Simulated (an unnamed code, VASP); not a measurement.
# MgO2 in VASP and in the unnamed code

The input INCAR:

```
PREC = Accurate ; ENCUT = 840
EDIFF = 1E-6 ; ISMEAR = 0
SIGMA = 0.05 ; LREAL = False
LASPH = True ; NELM = 120
ALGO = Normal ; ISIF = 2
LWAVE = False ; LCHARG = False
NBANDS = 18 ; GGA_COMPAT = False
```

KPOINTS

```
regular mesh
0
Gamma
  12 12 12
```

Contents of POSCAR:

```
MgO2
1.0
    1.4844039398      0.8570210142      3.4939788749
   -1.4844039398      0.8570210142      3.4939788749
    0.0000000000     -1.7140420285      3.4939788749
Mg O
1 2
Direct
    0.0000000000      0.0000000000      0.0000000000
    0.4287860000      0.4287860000      0.4287860000
    0.5712140000      0.5712140000      0.5712140000
```

Input for the unnamed code:

```yaml
crystal:
  lattice:
    - [1.4844039398, 0.8570210142, 3.4939788749]
    - [-1.4844039398, 0.8570210142, 3.4939788749]
    - [0.0, -1.7140420285, 3.4939788749]
  atoms:
    - { symbol: Mg, position: [0.0, 0.0, 0.0] }
    - { symbol: O, position: [0.428786, 0.428786, 0.428786] }
    - { symbol: O, position: [0.571214, 0.571214, 0.571214] }
basis:
  ecutwfc: 420
kpoints:
  mp_grid: { grid: [12, 12, 12] }
hamiltonian:
  xc: lda
scf:
  occupations: { method: gaussian, width: 0.05 }
output:
  forces: true
  stress: true
  eigenvalues: true
```

Change from the starting cell: strain -0.0750 x Voigt [1, 1, 0, 0, 0, 0], atoms carried along.

Alike in both runs: task single point; functional LDA; k mesh 12 × 12 × 12; occupations gaussian, width 0.05 eV; no spin polarisation.

```csv
,VASP,unnamed code
version,VASP 6.6.1,unnamed code
potentials or method,"VASP PAW LDA potentials, release 64 (Mg_sv, O)","scalar-relativistic, plane waves, PAW"
plane-wave cutoff (eV),840,420
valence electrons in the cell,22,22
```

|  | VASP | unnamed code | unnamed code less VASP |
| --- | --- | --- | --- |
| gap on the k mesh at the Fermi level (eV) | 1.84 | 1.87 | +0.031 |
| least direct gap on the mesh (eV) | 1.84 | 1.87 | +0.031 |
| pressure (GPa) | 10.3 | 9.2 | -1.16 |
| traceless stress, the component that is largest in VASP (GPa) | -18.22 | -19.26 | -1.044 |
| rms of the force components (eV/Å) | 0.688 | 0.753 | +0.0646 |

LDA's correlation is that of Perdew and Zunger in VASP and of Perdew and Wang (1992) in the unnamed code. Atom by atom the forces differ by 0.065 eV/Å (rms over components).

Cost of the runs:

|  | VASP | unnamed code |
| --- | --- | --- |
| wall time | not given | 2.3 s |
| run on | 1 core | 1 thread |
| processor | Intel Xeon Platinum 8488C (Sapphire Rapids) | not recorded |
| launch command | `mpirun -np 1 vasp_std > vasp.out` | `dft run input.yaml --threads 1 --pin off --max-ram 1228MiB --backend cpu --events-out ev --progress --plain --runs-dir out` |

Each time is that of a single run on a host shared with other jobs, which can slow it. A run may also have computed things that aren't shown. The unnamed code was a development build.
